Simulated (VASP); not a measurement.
# NbCd3 in VASP: a series of runs

Runs on NbCd3. Level: PBEsol. Tasks: single point.

All numbers are computed with VASP 6.6.1; they aren't measurements. Logs are shortened: lines on timing, memory, paths and dates and some standing lists are left out, and cuts for length are marked.

**1. The cell of the first run**

The structure is cubic, space group Pm-3m (No. 221). Conventional cell: a = 4.298 Å, b = 4.298 Å, c = 4.298 Å, α = 90.00°, β = 90.00°, γ = 90.00°. Within 4.0 Å of Cd (site symmetry 4/mmm) lie 8 Cd at 3.04 Å and 4 Nb at 3.04 Å. Nb (site symmetry m-3m) has 12 Cd at 3.04 Å within 4.0 Å.

**2. Single point, PBEsol**

Contents of INCAR:

```
  PREC = Accurate
  ENCUT = 520
  EDIFF = 1E-6
  ISMEAR = -1
  SIGMA = 0.05
  LREAL = F
  LASPH = T
  NELM = 100
  ALGO = Fast
  ISIF = 2
  LWAVE = F
  LCHARG = F
  GGA = PS
  NBANDS = 32
```

Contents of KPOINTS:

```
Automatic mesh
0
Gamma
  6 6 6
```

Contents of POSCAR:

```
NbCd3
1.0
    4.2976680465      0.0000000000      0.0000000000
    0.0000000000      4.2976680465      0.0000000000
    0.0000000000      0.0000000000      4.2976680465
Cd Nb
3 1
Direct
    0.5000000000      0.5000000000      0.0000000000
    0.5000000000      0.0000000000      0.5000000000
    0.0000000000      0.5000000000      0.5000000000
    0.0000000000      0.0000000000      0.0000000000
```

Potentials or basis: VASP PAW PBE potentials, release 64 (Cd, Nb_sv).

Command:

```
> cat potpaw_PBE.64/Cd/POTCAR potpaw_PBE.64/Nb_sv/POTCAR > POTCAR
> mpirun -np 1 vasp_std > vasp.out
```

OUTCAR:

```text
PREC = Accurate
   ENCUT = 520
   EDIFF = 1E-6
   ISMEAR = -1
   LREAL = F
   LASPH = T
   NELM = 100
   ISIF = 2
   GGA = PS

 ion  position               nearest neighbor table
   1  0.500  0.500  0.000-   2 3.04   3 3.04   4 3.04   2 3.04   3 3.04   2 3.04   4 3.04   2 3.04
                             3 3.04   4 3.04   3 3.04   4 3.04
   2  0.500  0.000  0.500-   1 3.04   3 3.04   4 3.04   1 3.04   4 3.04   1 3.04   3 3.04   1 3.04
                             3 3.04   4 3.04   4 3.04   3 3.04
   3  0.000  0.500  0.500-   1 3.04   2 3.04   4 3.04   1 3.04   4 3.04   2 3.04   4 3.04   4 3.04
                             1 3.04   2 3.04   1 3.04   2 3.04
   4  0.000  0.000  0.000-   1 3.04   2 3.04   3 3.04   2 3.04   3 3.04   1 3.04   3 3.04   3 3.04
                             1 3.04   2 3.04   2 3.04   1 3.04

  LATTYP: Found a simple cubic cell.
 ALAT       =     4.2976680465

  Lattice vectors:

 A1 = (   4.2976680465,   0.0000000000,   0.0000000000)
 A2 = (   0.0000000000,   4.2976680465,   0.0000000000)
 A3 = (   0.0000000000,   0.0000000000,   4.2976680465)

Analysis of symmetry for initial positions (statically):
=====================================================================
 Subroutine PRICEL returns:
 Original cell was already a primitive cell.

 Routine SETGRP: Setting up the symmetry group for a
 simple cubic supercell.

 Subroutine GETGRP returns: Found 48 space group operations
 (whereof 48 operations were pure point group operations)
 out of a pool of 48 trial point group operations.

The static configuration has the point symmetry O_h .

Analysis of symmetry for dynamics (positions and initial velocities):
=====================================================================
 Subroutine PRICEL returns:
 Original cell was already a primitive cell.

 Routine SETGRP: Setting up the symmetry group for a
 simple cubic supercell.

 Subroutine GETGRP returns: Found 48 space group operations
 (whereof 48 operations were pure point group operations)
 out of a pool of 48 trial point group operations.

The dynamic configuration has the point symmetry O_h .

 Subroutine INISYM returns: Found 48 space group operations
 (whereof 48 operations are pure point group operations),
 and found     1 'primitive' translations

----------------------------------------------------------------------------------------

                                     Primitive cell

  volume of cell :      79.3777

  direct lattice vectors                    reciprocal lattice vectors
[... 88 lines left out ...]
   EDIFFG = 0.1E-04   stopping-criterion for IOM
   NSW    =      0    number of steps for IOM
   IBRION =     -1    ionic relax: 0-MD 1-quasi-New 2-CG
   NFREE  =      0    steps in history (QN), initial steepest desc. (CG)
   ISIF   =      2    stress and relaxation
   ISYM   =      2    0-nonsym 1-usesym 2-fastsym
   POTIM  = 0.5000    time-step for ionic-motion
   TEBEG  =    0.0;   TEEND  =   0.0 temperature during run
   PSTRESS=    0.0 pullay stress
   NELECT =      49.0000    total number of electrons
   NUPDOWN=      -1.0000    fix difference up-down
   EMIN   =  10.00;   EMAX   =-10.00  energy-range for DOS
   EFERMI =   0.00;   METHOD = LEGACY
   ISMEAR =    -1;   SIGMA  =   0.05  broadening in eV -4-tet -1-fermi 0-gaus
   EFERMI_NEDOS =   21; number of points for ismear=-14 and -15
   IALGO  =     68    algorithm
   IMIX   =      4    mixing-type and parameters
     AMIX     =   0.40;   BMIX     =  1.00
     AMIX_MAG =   1.60;   BMIX_MAG =  1.00
  volume/ion in A,a.u.               =      19.84       133.92
  Fermi-wavevector in a.u.,A,eV,Ry     =   1.393929  2.634144 26.436638  1.943038
  Thomas-Fermi vector in A             =   2.517528
   LORBIT       =      0    0 simple, 1 ext, 2 COOP (PROOUT), +10 PAW based schemes
   GGA     = PS    functional components
   LHFCALC =     F    Hartree Fock is set to
   AEXX    =    0.0000 exact exchange contribution
   IVDW    =     0    specifies the selected vdW correction
   LEPSILON=     F    determine dielectric tensor
   LRPA    =     F    only Hartree local field effects (RPA)
 non-spin polarized calculation
 RMM-DIIS sequential band-by-band and
  energy-cutoff  :      520.00
  volume of cell :       79.38
 maximum number of plane-waves:      2176
 NGX is ok and might be reduce to    32
   NGX = 15   NGY = 15   NGZ = 15

 number of electron      48.9999974 magnetization

 Free energy of the ion-electron system (eV)
  ---------------------------------------------------
  ext. energy  EPLUGINS =         0.00000000
  ---------------------------------------------------
  free energy    TOTEN  =       -14.07380753 eV

  energy without entropy =      -14.05231201  energy(sigma->0) =      -14.06305977

 E-fermi :   4.5889     XC(G=0): -11.8039

 val. band max:        4.5341907372   @ k =   0.5000   0.3333   0.0000
 cond. band min:       4.6043888678   @ k =   0.3333   0.3333   0.0000
 fundamental gap:      0.0701981305
 Fermi energy:         4.5889205383

 k-point     1 :       0.0000    0.0000    0.0000
  band No.  band energies     occupation
      1     -50.3373      2.00000
      2     -26.4040      2.00000
      3     -26.4040      2.00000
      4     -26.4040      2.00000
      5      -4.8328      2.00000
      6      -4.6314      2.00000
[... 689 lines left out ...]
     31       8.5401      0.00000
     32       8.5401      0.00000

------------------------ aborting loop because EDIFF is reached ----------------------------------------

  FORCE on cell =-STRESS in cart. coord.  units (eV):
  Direction    XX          YY          ZZ          XY          YZ          ZX
  --------------------------------------------------------------------------------------
  -------------------------------------------------------------------------------------
  Total       -2.0596643     -2.0596643     -2.0596643      0.0000000      0.0000000      0.0000000
  in kB      -41.5727173    -41.5727173    -41.5727173      0.0000000      0.0000000      0.0000000
  external PRESSURE =     -41.5727173 kB  Pullay stress =       0.0000000 kB

 VOLUME and BASIS-vectors are now :
 -----------------------------------------------------------------------------
  energy-cutoff  :      520.00
  volume of cell :       79.38
      direct lattice vectors                 reciprocal lattice vectors
     4.297668047  0.000000000  0.000000000     0.232684328  0.000000000  0.000000000
     0.000000000  4.297668047  0.000000000     0.000000000  0.232684328  0.000000000
     0.000000000  0.000000000  4.297668047     0.000000000  0.000000000  0.232684328

 POSITION                                       TOTAL-FORCE (eV/Angst)
 -----------------------------------------------------------------------------------
      2.14883      2.14883      0.00000         0.000000      0.000000      0.000000
      2.14883      0.00000      2.14883         0.000000      0.000000      0.000000
      0.00000      2.14883      2.14883         0.000000      0.000000      0.000000
      0.00000      0.00000      0.00000         0.000000      0.000000      0.000000
 -----------------------------------------------------------------------------------
    total drift:                                0.000000     -0.000000     -0.000000

  FREE ENERGIE OF THE ION-ELECTRON SYSTEM (eV)
  ---------------------------------------------------
  free  energy   TOTEN  =       -14.0738075340 eV

  energy  without entropy=      -14.0523120079  energy(sigma->0) =      -14.06305977
```

OSZICAR:

```text
N       E                     dE             d eps       ncg     rms          rms(c)
DAV:   1     0.462046423117E+03    0.46205E+03   -0.26237E+04  1280   0.157E+03
DAV:   2     0.331824304817E+01   -0.45873E+03   -0.44448E+03  1424   0.481E+02
DAV:   3    -0.143732668679E+02   -0.17692E+02   -0.17219E+02  1840   0.939E+01
DAV:   4    -0.150154162056E+02   -0.64215E+00   -0.63973E+00  1816   0.144E+01
DAV:   5    -0.150284544917E+02   -0.13038E-01   -0.13025E-01  1760   0.183E+00    0.884E+00
RMM:   6    -0.141804846795E+02    0.84797E+00   -0.20332E+00  1475   0.104E+01    0.528E+00
RMM:   7    -0.140853363624E+02    0.95148E-01   -0.34379E-01  1502   0.321E+00    0.343E+00
RMM:   8    -0.140734765762E+02    0.11860E-01   -0.11045E-01  1661   0.208E+00    0.862E-01
RMM:   9    -0.140730626873E+02    0.41389E-03   -0.20268E-02  1666   0.113E+00    0.193E-01
RMM:  10    -0.140735168592E+02   -0.45417E-03   -0.55418E-03  1761   0.471E-01    0.889E-02
RMM:  11    -0.140736928471E+02   -0.17599E-03   -0.16764E-03  1868   0.263E-01    0.296E-02
RMM:  12    -0.140737642573E+02   -0.71410E-04   -0.68916E-04  1949   0.134E-01    0.171E-02
RMM:  13    -0.140737894578E+02   -0.25201E-04   -0.19790E-04  1942   0.682E-02    0.601E-03
RMM:  14    -0.140738001752E+02   -0.10717E-04   -0.84050E-05  1747   0.384E-02    0.963E-03
RMM:  15    -0.140738046875E+02   -0.45123E-05   -0.34936E-05  1551   0.247E-02    0.358E-03
RMM:  16    -0.140738065792E+02   -0.18917E-05   -0.16705E-05  1288   0.158E-02    0.332E-03
RMM:  17    -0.140738075340E+02   -0.95482E-06   -0.64177E-06  1133   0.113E-02
   1 F= -.14073808E+02 E0= -.14063060E+02  d E =-.214955E-01
```

It took 40 s on 1 thread of Intel Xeon Platinum 8488C (Sapphire Rapids), shared host; peak memory 0.19 GiB.

What came out:

- Free energy: -14.0738 eV
- Pressure: -4.2 GPa
- Band gap on the k mesh: zero (an odd number of electrons rules out a gap without spin polarisation)

Caveat: the cell stands under tension; the PAW data sets were made with another functional, which shifts forces and pressure a little.

**3. Single point, PBEsol (atoms moved at random)**

Contents of INCAR:

```
PREC = Accurate
ENCUT = 520
EDIFF = 1E-6
ISMEAR = -1
SIGMA = 0.05
LREAL = F
LASPH = T
NELM = 100
ALGO = Fast
ISIF = 2
LWAVE = F
LCHARG = T
GGA = PS
LELF = T
LVHAR = T
NBANDS = 32
```

Contents of KPOINTS:

```
regular mesh
0
Gamma
  6 6 6
```

Contents of POSCAR:

```
NbCd3
1.0
    4.2150000000      0.0000000000      0.0000000000
    0.0000000000      4.2150000000      0.0000000000
    0.0000000000      0.0000000000      4.2150000000
Cd Nb
3 1
Direct
    0.5091940000      0.4963850000     -0.0189030000
    0.4918350000      0.0029060000      0.4987420000
    0.0017500000      0.4976670000      0.5085070000
    0.0089570000     -0.0075630000     -0.0073160000
```

Potentials or basis: VASP PAW PBE potentials, release 64 (Cd, Nb_sv).

Command:

```
> cat potpaw_PBE.64/Cd/POTCAR potpaw_PBE.64/Nb_sv/POTCAR > POTCAR
> mpirun -np 1 vasp_std > vasp.out
```

OUTCAR:

```text
PREC = Accurate
   ENCUT = 520
   EDIFF = 1E-6
   ISMEAR = -1
   LREAL = F
   LASPH = T
   NELM = 100
   ISIF = 2
   GGA = PS

 ion  position               nearest neighbor table
   1  0.509  0.496  0.981-   3 2.88   2 2.91   3 2.92   2 2.95   4 2.97   4 2.97   4 2.99   4 2.99
                             2 3.02   3 3.04   2 3.05   3 3.08
   2  0.492  0.003  0.499-   1 2.91   4 2.91   3 2.94   4 2.95   1 2.95   3 2.97   3 3.00   4 3.01
                             1 3.02   3 3.03   4 3.05   1 3.05
   3  0.002  0.498  0.509-   1 2.88   4 2.92   1 2.92   2 2.94   4 2.95   2 2.97   2 3.00   4 3.01
                             2 3.03   1 3.04   4 3.04   1 3.08
   4  0.009  0.992  0.993-   2 2.91   3 2.92   2 2.95   3 2.95   1 2.97   1 2.97   1 2.99   1 2.99
                             3 3.01   2 3.01   3 3.04   2 3.05

  LATTYP: Found a simple cubic cell.
 ALAT       =     4.2150000000

  Lattice vectors:

 A1 = (   4.2150000000,   0.0000000000,   0.0000000000)
 A2 = (   0.0000000000,   4.2150000000,   0.0000000000)
 A3 = (   0.0000000000,   0.0000000000,   4.2150000000)

Analysis of symmetry for initial positions (statically):
=====================================================================
 Subroutine PRICEL returns:
 Original cell was already a primitive cell.

 Routine SETGRP: Setting up the symmetry group for a
 simple cubic supercell.

 Subroutine GETGRP returns: Found  1 space group operations
 (whereof  1 operations were pure point group operations)
 out of a pool of 48 trial point group operations.

The static configuration has the point symmetry C_1 .

Analysis of symmetry for dynamics (positions and initial velocities):
=====================================================================
 Subroutine PRICEL returns:
 Original cell was already a primitive cell.

 Routine SETGRP: Setting up the symmetry group for a
 simple cubic supercell.

 Subroutine GETGRP returns: Found  1 space group operations
 (whereof  1 operations were pure point group operations)
 out of a pool of 48 trial point group operations.
[... 119 lines left out ...]
   EFERMI =   0.00;   METHOD = LEGACY
   ISMEAR =    -1;   SIGMA  =   0.05  broadening in eV -4-tet -1-fermi 0-gaus
   EFERMI_NEDOS =   21; number of points for ismear=-14 and -15
   IALGO  =     68    algorithm
   IMIX   =      4    mixing-type and parameters
     AMIX     =   0.40;   BMIX     =  1.00
     AMIX_MAG =   1.60;   BMIX_MAG =  1.00
  volume/ion in A,a.u.               =      18.72       126.34
  Fermi-wavevector in a.u.,A,eV,Ry     =   1.421268  2.685807 27.483802  2.020002
  Thomas-Fermi vector in A             =   2.542096
   LORBIT       =      0    0 simple, 1 ext, 2 COOP (PROOUT), +10 PAW based schemes
   GGA     = PS    functional components
   LHFCALC =     F    Hartree Fock is set to
   AEXX    =    0.0000 exact exchange contribution
   IVDW    =     0    specifies the selected vdW correction
   LEPSILON=     F    determine dielectric tensor
   LRPA    =     F    only Hartree local field effects (RPA)
 non-spin polarized calculation
 RMM-DIIS sequential band-by-band and
  energy-cutoff  :      520.00
  volume of cell :       74.88
 maximum number of plane-waves:      2040
   NGX = 15   NGY = 15   NGZ = 15

 number of electron      48.9999999 magnetization

 Free energy of the ion-electron system (eV)
  ---------------------------------------------------
  ext. energy  EPLUGINS =         0.00000000
  ---------------------------------------------------
  free energy    TOTEN  =       -14.05751040 eV

  energy without entropy =      -14.03761272  energy(sigma->0) =      -14.04756156

 E-fermi :   5.1144     XC(G=0): -12.1190

 val. band max:        5.0960265642   @ k =  -0.1667  -0.1667   0.1667
 cond. band min:       5.1235030748   @ k =   0.1667   0.1667   0.1667
 fundamental gap:      0.0274765107
 Fermi energy:         5.1143725134

 k-point     1 :       0.0000    0.0000    0.0000
  band No.  band energies     occupation
      1     -49.7046      2.00000
      2     -25.7937      2.00000
      3     -25.7928      2.00000
      4     -25.7921      2.00000
      5      -4.6053      2.00000
      6      -4.3672      2.00000
[... 829 lines left out ...]
     31      12.0889      0.00000
     32      12.1634      0.00000

 [... further k-points ...]
[... 5 lines left out ...]
  --------------------------------------------------------------------------------------
  -------------------------------------------------------------------------------------
  Total        1.0880951      1.0340253      1.0873310      0.0035482      0.0688924     -0.0841847
  in kB       23.2800922     22.1232540     23.2637453      0.0759142      1.4739726     -1.8011552
  external PRESSURE =      22.8890305 kB  Pullay stress =       0.0000000 kB

 VOLUME and BASIS-vectors are now :
 -----------------------------------------------------------------------------
  energy-cutoff  :      520.00
  volume of cell :       74.88
      direct lattice vectors                 reciprocal lattice vectors
     4.215000000  0.000000000  0.000000000     0.237247924  0.000000000  0.000000000
     0.000000000  4.215000000  0.000000000     0.000000000  0.237247924  0.000000000
     0.000000000  0.000000000  4.215000000     0.000000000  0.000000000  0.237247924

 POSITION                                       TOTAL-FORCE (eV/Angst)
 -----------------------------------------------------------------------------------
      2.14625      2.09226      4.13532        -0.026516      0.000052      0.529796
      2.07308      0.01225      2.10220         0.351576     -0.150514     -0.347037
      0.00738      2.09767      2.14336        -0.011609     -0.030398     -0.558790
      0.03775      4.18312      4.18416        -0.313451      0.180860      0.376031
 -----------------------------------------------------------------------------------
    total drift:                                0.000599      0.000065      0.000094

  FREE ENERGIE OF THE ION-ELECTRON SYSTEM (eV)
  ---------------------------------------------------
  free  energy   TOTEN  =       -14.0575104000 eV

  energy  without entropy=      -14.0376127165  energy(sigma->0) =      -14.04756156
```

stdout:

```text
POSCAR found type information on POSCAR CdNb
 POSCAR found :  2 types and       4 ions
 scaLAPACK will be used
 -----------------------------------------------------------------------------
|                                                                             |
|                                                                             |
|     You enforced a specific xc type in the INCAR file but a different       |
|     I HOPE YOU KNOW WHAT YOU ARE DOING!                                     |
|                                                                             |
 -----------------------------------------------------------------------------

 LDA part: xc-table for (Slater+PW92), standard interpolation
 POSCAR, INCAR and KPOINTS ok, starting setup
 FFT: planning ... GRIDC
 FFT: planning ... GRID_SOFT
 FFT: planning ... GRID
 WAVECAR not read
 entering main loop
WARNING in EDDRMM: call to ZHEGV failed, returncode =   8  4      5
WARNING in EDDRMM: call to ZHEGV failed, returncode =   8  4     13
WARNING in EDDRMM: call to ZHEGV failed, returncode =   8  4     13
WARNING in EDDRMM: call to ZHEGV failed, returncode =   8  4     13
WARNING in EDDRMM: call to ZHEGV failed, returncode =   6  3      9
WARNING in EDDRMM: call to ZHEGV failed, returncode =   6  3      9
WARNING in EDDRMM: call to ZHEGV failed, returncode =   8  4      5
WARNING in EDDRMM: call to ZHEGV failed, returncode =   8  4      5
WARNING in EDDRMM: call to ZHEGV failed, returncode =   6  3     16
WARNING in EDDRMM: call to ZHEGV failed, returncode =   8  4     12
WARNING in EDDRMM: call to ZHEGV failed, returncode =   6  3     21
```

It took 3.4 min on 1 thread of Intel Xeon Platinum 8488C (Sapphire Rapids), shared host; peak memory 0.34 GiB.

Results:

* Free energy: -14.0575 eV
* Pressure: 2.3 GPa
* Largest force: 0.560 eV/Å
* Band gap on the k mesh: zero (an odd number of electrons rules out a gap without spin polarisation)

Forces in eV/Å, atoms in the order of the input:
```
Cd  -0.027  0.000  0.530
Cd   0.352 -0.151 -0.347
Cd  -0.012 -0.030 -0.559
Nb  -0.313  0.181  0.376
```

Caveat: the cell differs from its parent crystal (atoms moved at random); the PAW data sets were made with another functional, which shifts forces and pressure a little.

The gap in the log of VASP goes by the Fermi energy; the results here count the filled bands.